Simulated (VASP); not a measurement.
# Al2O3 in VASP: a series of runs

Runs on Al2O3. Level: PBE. Tasks: single point.

All numbers are computed with VASP 6.6.1; they aren't measurements. Logs are shortened: lines on timing, memory, paths and dates and some standing lists are left out, and cuts for length are marked.

**1. The cell of the first run**

The cell holds a slab with vacuum, 20 atoms: a = 4.811 Å, b = 4.811 Å, c = 22.239 Å, α = 90.00°, β = 90.00°, γ = 120.00°.

**2. Single point, PBE**

Input file INCAR:

```
PREC     = Accurate       # precision mode
ENCUT    = 520            # plane-wave cutoff, eV
EDIFF    = 1E-6           # SCF threshold, eV
ISMEAR   = 0              # smearing method
SIGMA    = 0.03           # smearing width, eV
LREAL    = F              # projectors in reciprocal space
LASPH    = T              # aspherical terms in the spheres
NELM     = 120            # most SCF steps
ALGO     = Normal         # electronic algorithm
ISIF     = 2              # what is computed and relaxed
LWAVE    = F              # write WAVECAR
LCHARG   = T              # write CHGCAR
LDIPOL   = T            
IDIPOL   = 3            
DIPOL    = 0.5 0.5 0.500
GGA      = PE             # functional
LELF     = T              # ELF
LVHAR    = T            
LVACPOTAV= T            
NBANDS   = 64             # bands
GGA_COMPAT= F            
NELMDL   = -8
```

Input file KPOINTS:

```
Automatic mesh
0
Gamma
  4 4 1
```

Input file POSCAR:

```
Al2O3
1.0
    4.8110573598      0.0000000000      0.0000000000
   -2.4055286799      4.1664978926      0.0000000000
    0.0000000000      0.0000000000     22.2393886825
Al O
8 12
Direct
    0.3333333333      0.6666666667      0.3487996595
    1.0000000000      0.0000000000      0.3915895592
    0.6666666667      0.3333333333      0.4046007967
    0.3333333333      0.6666666667      0.4910173691
    0.0000000000      0.0000000000      0.5089827062
    0.6666666667      0.3333333333      0.5953984862
    0.3333333333      0.6666666667      0.6084102535
    0.0000000000      0.0000000000      0.6512012228
    0.6816446923      0.0254747060      0.3528177589
    0.9745252940      0.6561699862      0.3528177589
    0.3438300138      0.3183553077      0.3528177589
    1.0028769719      0.3129297987      0.4499975628
    0.6870702013      0.6899471732      0.4499975628
    0.3100528268     -0.0028769719      0.4499975628
    0.3304572903      0.3537374565      0.5500024259
    0.6462625435      0.9767198338      0.5500024259
    0.0232801662      0.6695427097      0.5500024259
    0.6516889622      0.6411924890      0.6471822347
    0.3588075110      0.0104964732      0.6471822347
    0.9895035268      0.3483110378      0.6471822347
```

Potentials or basis: VASP PAW PBE potentials, release 64 (Al, O).

Started as:

```console
cat potpaw_PBE.64/Al/POTCAR potpaw_PBE.64/O/POTCAR > POTCAR
mpirun -np 1 vasp_std > vasp.out
```

OUTCAR:

```text
PREC = Accurate
   ENCUT = 520
   EDIFF = 1E-6
   ISMEAR = 0
   LREAL = F
   LASPH = T
   NELM = 120
   ISIF = 2
   GGA = PE
   NELMDL = -8

 ion  position               nearest neighbor table
   1  0.333  0.667  0.349-  10 1.70   9 1.70  11 1.70   2 2.94   2 2.94   2 2.94   3 3.04   3 3.04
                             3 3.04   4 3.16
   2  0.000  0.000  0.392-   9 1.81  11 1.81  10 1.81  12 1.98  13 1.98  14 1.98   5 2.61   3 2.79
                             3 2.79   3 2.79   1 2.94   1 2.94   1 2.94
   3  0.667  0.333  0.405-  10 1.91   9 1.91  11 1.91  12 1.95  14 1.95  13 1.95   2 2.79   2 2.79
                             2 2.79   1 3.04   1 3.04   1 3.04
   4  0.333  0.667  0.491-  14 1.88  12 1.88  13 1.88  17 1.99  16 1.99  15 1.99   7 2.61   5 2.81
                             5 2.81   5 2.81   1 3.16
   5  0.000  0.000  0.509-  15 1.88  17 1.88  16 1.88  12 1.99  13 1.99  14 1.99   2 2.61   4 2.81
                             4 2.81   4 2.81   8 3.16
   6  0.667  0.333  0.595-  20 1.91  19 1.91  18 1.91  16 1.95  17 1.95  15 1.95   7 2.79   7 2.79
                             7 2.79   8 3.04   8 3.04   8 3.04
   7  0.333  0.667  0.608-  19 1.81  20 1.81  18 1.81  17 1.98  16 1.98  15 1.98   4 2.61   6 2.79
                             6 2.79   6 2.79   8 2.94   8 2.94   8 2.94
   8  0.000  0.000  0.651-  18 1.70  20 1.70  19 1.70   7 2.94   7 2.94   7 2.94   6 3.04   6 3.04
                             6 3.04   5 3.16
   9  0.682  0.025  0.353-   1 1.70   2 1.81   3 1.91
  10  0.975  0.656  0.353-   1 1.70   2 1.81   3 1.91
  11  0.344  0.318  0.353-   1 1.70   2 1.81   3 1.91
  12  0.003  0.313  0.450-   4 1.88   3 1.95   2 1.98   5 1.99
  13  0.687  0.690  0.450-   4 1.88   3 1.95   2 1.98   5 1.99
  14  0.310  0.997  0.450-   4 1.88   3 1.95   2 1.98   5 1.99
  15  0.330  0.354  0.550-   5 1.88   6 1.95   7 1.98   4 1.99
  16  0.646  0.977  0.550-   5 1.88   6 1.95   7 1.98   4 1.99
  17  0.023  0.670  0.550-   5 1.88   6 1.95   7 1.98   4 1.99
  18  0.652  0.641  0.647-   8 1.70   7 1.81   6 1.91
  19  0.359  0.010  0.647-   8 1.70   7 1.81   6 1.91
  20  0.990  0.348  0.647-   8 1.70   7 1.81   6 1.91

  LATTYP: Found a hexagonal cell.
 ALAT       =     4.8110573598
 C/A-ratio  =     4.6225573755

  Lattice vectors:

 A1 = (   4.8110573598,   0.0000000000,   0.0000000000)
 A2 = (  -2.4055286799,   4.1664978926,   0.0000000000)
 A3 = (   0.0000000000,   0.0000000000,  22.2393886825)

Analysis of symmetry for initial positions (statically):
=====================================================================
 Subroutine PRICEL returns:
 Original cell was already a primitive cell.

 Routine SETGRP: Setting up the symmetry group for a
 hexagonal supercell.

 Subroutine GETGRP returns: Found  6 space group operations
 (whereof  3 operations were pure point group operations)
 out of a pool of 24 trial point group operations.

The static configuration has the point symmetry C_3 .
 The point group associated with its full space group is S_6 .

Analysis of symmetry for dynamics (positions and initial velocities):
=====================================================================
 Subroutine PRICEL returns:
 Original cell was already a primitive cell.

 Routine SETGRP: Setting up the symmetry group for a
 hexagonal supercell.

 Subroutine GETGRP returns: Found  6 space group operations
 (whereof  3 operations were pure point group operations)
 out of a pool of 24 trial point group operations.

The dynamic configuration has the point symmetry C_3 .
 The point group associated with its full space group is S_6 .

 Subroutine INISYM returns: Found  6 space group operations
 (whereof  3 operations are pure point group operations),
 and found     1 'primitive' translations

----------------------------------------------------------------------------------------

                                     Primitive cell

  volume of cell :     445.7943

  direct lattice vectors                    reciprocal lattice vectors
     4.811057360  0.000000000  0.000000000     0.207854516  0.120004861  0.000000000
    -2.405528680  4.166497893  0.000000000     0.000000000  0.240009722  0.000000000
     0.000000000  0.000000000 22.239388682     0.000000000  0.000000000  0.044965265

  length of vectors
     4.811057360  4.811057360 22.239388682     0.240009722  0.240009722  0.044965265

  position of ions in fractional coordinates (direct lattice)
     0.333333333  0.666666667  0.348799660
     0.000000000  0.000000000  0.391589559
     0.666666667  0.333333333  0.404600797
     0.333333333  0.666666667  0.491017369
     0.000000000  0.000000000  0.508982706
     0.666666667  0.333333333  0.595398486
[... 12 lines left out ...]
     0.358807511  0.010496473  0.647182235
     0.989503527  0.348311038  0.647182235

  ion indices of the primitive-cell ions
   primitive index   ion index
                 1           1
                 2           2
                 3           3
                 4           4
                 5           5
                 6           6
[... 12 lines left out ...]
                19          19
                20          20

----------------------------------------------------------------------------------------

 KPOINTS: Automatic mesh

Automatic generation of k-mesh.
 Grid dimensions read from file:
 generate k-points for:    4    4    1

 Generating k-lattice:

  Cartesian coordinates                     Fractional coordinates (reciprocal lattice)
     0.051963629  0.030001215  0.000000000     0.250000000  0.000000000  0.000000000
     0.000000000  0.060002430  0.000000000     0.000000000  0.250000000  0.000000000
     0.000000000  0.000000000  0.044965265     0.000000000  0.000000000  1.000000000

  Length of vectors
     0.060002430  0.060002430  0.044965265

  Shift w.r.t. Gamma in fractional coordinates (k-lattice)
     0.000000000  0.000000000  0.000000000

 Subroutine IBZKPT returns following result:
 ===========================================

 Found      4 irreducible k-points:

 Following reciprocal coordinates:
            Coordinates               Weight
  0.000000  0.000000  0.000000      1.000000
  0.250000 -0.000000  0.000000      6.000000
  0.500000 -0.000000  0.000000      3.000000
  0.250000  0.250000  0.000000      6.000000
   k-points           NKPTS =      4   k-points in BZ     NKDIM =      4   number of bands    NBANDS=     64
   number of dos      NEDOS =    301   number of ions     NIONS =     20
   total plane-waves  NPLWV = 217728
   dimension x,y,z NGX =    36 NGY =   36 NGZ =  168
   dimension x,y,z NGXF=    72 NGYF=   72 NGZF=  336
   ions per type =               8  12
   NGX,Y,Z   is equivalent  to a cutoff of  12.44, 12.44, 12.56 a.u.
   NGXF,Y,Z  is equivalent  to a cutoff of  24.88, 24.88, 25.12 a.u.
 SYSTEM =  unknown system
   PREC   = accura    normal or accurate (medium, high low for compatibility)
   ISTART =      0    job   : 0-new  1-cont  2-samecut
   ICHARG =      2    charge: 1-file 2-atom 10-const
   ISPIN  =      1    spin polarized calculation?
   LNONCOLLINEAR =      F non collinear calculations
   LSORBIT =      F    spin-orbit coupling
   LASPH  =      T    aspherical Exc in radial PAW
   ENCUT  =  520.0 eV  38.22 Ry    6.18 a.u.   8.95  8.95 41.35*2*pi/ulx,y,z
   NELM   =    120;   NELMIN=  2; NELMDL= -8     # of ELM steps
   EDIFF  = 0.1E-05   stopping-criterion for ELM
   LREAL  =      F    real-space projection
   EDIFFG = 0.1E-04   stopping-criterion for IOM
   NSW    =      0    number of steps for IOM
   IBRION =     -1    ionic relax: 0-MD 1-quasi-New 2-CG
   NFREE  =      0    steps in history (QN), initial steepest desc. (CG)
   ISIF   =      2    stress and relaxation
   ISYM   =      2    0-nonsym 1-usesym 2-fastsym
   POTIM  = 0.5000    time-step for ionic-motion
   TEBEG  =    0.0;   TEEND  =   0.0 temperature during run
   PSTRESS=    0.0 pullay stress
   NELECT =      96.0000    total number of electrons
   NUPDOWN=      -1.0000    fix difference up-down
   EMIN   =  10.00;   EMAX   =-10.00  energy-range for DOS
   EFERMI =   0.00;   METHOD = LEGACY
   ISMEAR =     0;   SIGMA  =   0.03  broadening in eV -4-tet -1-fermi 0-gaus
   EFERMI_NEDOS =   21; number of points for ismear=-14 and -15
   IALGO  =     38    algorithm
   IMIX   =      4    mixing-type and parameters
     AMIX     =   0.40;   BMIX     =  1.00
     AMIX_MAG =   1.60;   BMIX_MAG =  1.00
  volume/ion in A,a.u.               =      22.29       150.42
  Fermi-wavevector in a.u.,A,eV,Ry     =   0.981267  1.854325 13.100837  0.962884
  Thomas-Fermi vector in A             =   2.112260
   LORBIT       =      0    0 simple, 1 ext, 2 COOP (PROOUT), +10 PAW based schemes
   GGA     = PE    functional components
   LHFCALC =     F    Hartree Fock is set to
   AEXX    =    0.0000 exact exchange contribution
   IVDW    =     0    specifies the selected vdW correction
   LEPSILON=     F    determine dielectric tensor
   LRPA    =     F    only Hartree local field effects (RPA)
 non-spin polarized calculation
 Gauss-broadening in eV      SIGMA  =   0.03
  energy-cutoff  :      520.00
  volume of cell :      445.79
 maximum number of plane-waves:     12049
 NGX is ok and might be reduce to    36
   NGX = 17   NGY = 17   NGZ = 83

 dipolmoment           0.000000      0.000000     -0.000000 electrons x Angstroem

 number of electron      96.0000014 magnetization

 dipolmoment           0.000000      0.000000      0.000868 electrons x Angstroem

 Free energy of the ion-electron system (eV)
  ---------------------------------------------------
  ext. energy  EPLUGINS =         0.00000000
  ---------------------------------------------------
  free energy    TOTEN  =      -145.76703674 eV

  energy without entropy =     -145.76703674  energy(sigma->0) =     -145.76703674

 E-fermi :  -1.5926     XC(G=0):  -5.0998

 val. band max:       -1.7917248814   @ k =   0.0000   0.0000   0.0000
 cond. band min:       2.9656652835   @ k =   0.0000   0.0000   0.0000
 fundamental gap:      4.7573901649
 Fermi energy:        -1.5926464774

 k-point     1 :       0.0000    0.0000    0.0000
  band No.  band energies     occupation
      1     -20.5837      2.00000
      2     -20.0956      2.00000
      3     -19.1814      2.00000
      4     -18.6119      2.00000
      5     -18.2379      2.00000
      6     -18.2379      2.00000
[... 52 lines left out ...]
     59       8.8584      0.00000
     60       9.0365      0.00000

 k-point     2 :       0.2500   -0.0000    0.0000
  band No.  band energies     occupation
      1     -20.3146      2.00000
      2     -19.8528      2.00000
      3     -19.0116      2.00000
      4     -18.7091      2.00000
      5     -18.5122      2.00000
      6     -18.4371      2.00000
[... 52 lines left out ...]
     59       8.2434      0.00000
     60       8.3000      0.00000

 k-point     3 :       0.5000   -0.0000    0.0000
  band No.  band energies     occupation
      1     -19.7086      2.00000
      2     -19.5387      2.00000
      3     -19.1739      2.00000
      4     -19.1498      2.00000
      5     -18.5785      2.00000
      6     -18.5443      2.00000
[... 52 lines left out ...]
     59       7.7194      0.00000
     60       7.7835      0.00000

 k-point     4 :       0.2500    0.2500    0.0000
  band No.  band energies     occupation
      1     -19.8361      2.00000
      2     -19.4545      2.00000
      3     -19.0406      2.00000
      4     -18.9787      2.00000
      5     -18.7260      2.00000
      6     -18.6866      2.00000
[... 52 lines left out ...]
     59       7.6663      0.00000
     60       7.9844      0.00000
 [bands above 60 left out]

------------------------ aborting loop because EDIFF is reached ----------------------------------------

  FORCE on cell =-STRESS in cart. coord.  units (eV):
  Direction    XX          YY          ZZ          XY          YZ          ZX
  --------------------------------------------------------------------------------------
  -------------------------------------------------------------------------------------
  Total       10.3136342     10.3136342      0.2479966     -0.0000001      0.0000000      0.0000000
  in kB       37.0670276     37.0670276      0.8912957     -0.0000005      0.0000000      0.0000000
  external PRESSURE =      25.0084503 kB  Pullay stress =       0.0000000 kB

 VOLUME and BASIS-vectors are now :
 -----------------------------------------------------------------------------
  energy-cutoff  :      520.00
  volume of cell :      445.79
      direct lattice vectors                 reciprocal lattice vectors
     4.811057360  0.000000000  0.000000000     0.207854516  0.120004861  0.000000000
    -2.405528680  4.166497893  0.000000000     0.000000000  0.240009722  0.000000000
     0.000000000  0.000000000 22.239388682     0.000000000  0.000000000  0.044965265

 POSITION                                       TOTAL-FORCE (eV/Angst)
 -----------------------------------------------------------------------------------
     -0.00000      2.77767      7.75709         0.000000      0.000000     -0.037602
      0.00000      0.00000      8.70871         0.000000     -0.000000     -0.040336
      2.40553      1.38883      8.99807         0.000000      0.000000     -0.022406
     -0.00000      2.77767     10.91993         0.000000      0.000000     -0.057212
      0.00000      0.00000     11.31946         0.000000      0.000000      0.057212
      2.40553      1.38883     13.24130         0.000000      0.000000      0.022406
[... 12 lines left out ...]
      1.70099      0.04373     14.39294         0.025235     -0.000180      0.011209
      3.92269      1.45124     14.39294        -0.012461      0.021945      0.011209
 -----------------------------------------------------------------------------------
    total drift:                               -0.000001      0.000001      0.223136

  FREE ENERGIE OF THE ION-ELECTRON SYSTEM (eV)
  ---------------------------------------------------
  free  energy   TOTEN  =      -145.7670367393 eV

  energy  without entropy=     -145.7670367393  energy(sigma->0) =     -145.76703674

 vacuum level on the upper side and lower side of the slab         4.815         4.808
```

Run time: 5.4 min. Hardware: 1 thread of AMD EPYC 7R13, shared host; peak memory 0.49 GiB.

Results:

```yaml
Free_energy: -145.7670 eV
Largest_force: 0.057 eV/Å
Band_gap_on_the_k_mesh: 4.76 eV
```

Forces on the atoms (eV/Å):
```
Al   0.000  0.000 -0.038
Al   0.000  0.000 -0.040
Al   0.000  0.000 -0.022
Al   0.000  0.000 -0.057
Al   0.000  0.000  0.057
Al   0.000  0.000  0.022
Al   0.000  0.000  0.040
Al   0.000  0.000  0.038
O    0.013  0.022 -0.011
O   -0.025  0.000 -0.011
O    0.012 -0.022 -0.011
O   -0.006  0.007  0.039
O   -0.003 -0.008  0.039
O    0.009  0.001  0.039
O    0.006 -0.007 -0.039
O    0.003  0.008 -0.039
O   -0.009 -0.001 -0.039
O   -0.013 -0.022  0.011
O    0.025  0.000  0.011
O   -0.012  0.022  0.011
```

Levels at points of the mesh, in eV from the valence-band top:
| k point | band 45 | band 46 | band 47 | band 48 | band 49 | band 50 | band 51 | band 52 |
| --- | --- | --- | --- | --- | --- | --- | --- | --- |
| (0.00, 0.00, 0.00) | -0.01 | -0.01 | 0.00 | 0.00 | 4.76 | 5.08 | 6.48 | 7.01 |
| (0.50, 0.00, 0.00) | -0.40 | -0.24 | -0.08 | 0.00 | 6.01 | 6.02 | 7.86 | 8.09 |

[end of part 1 of 2]
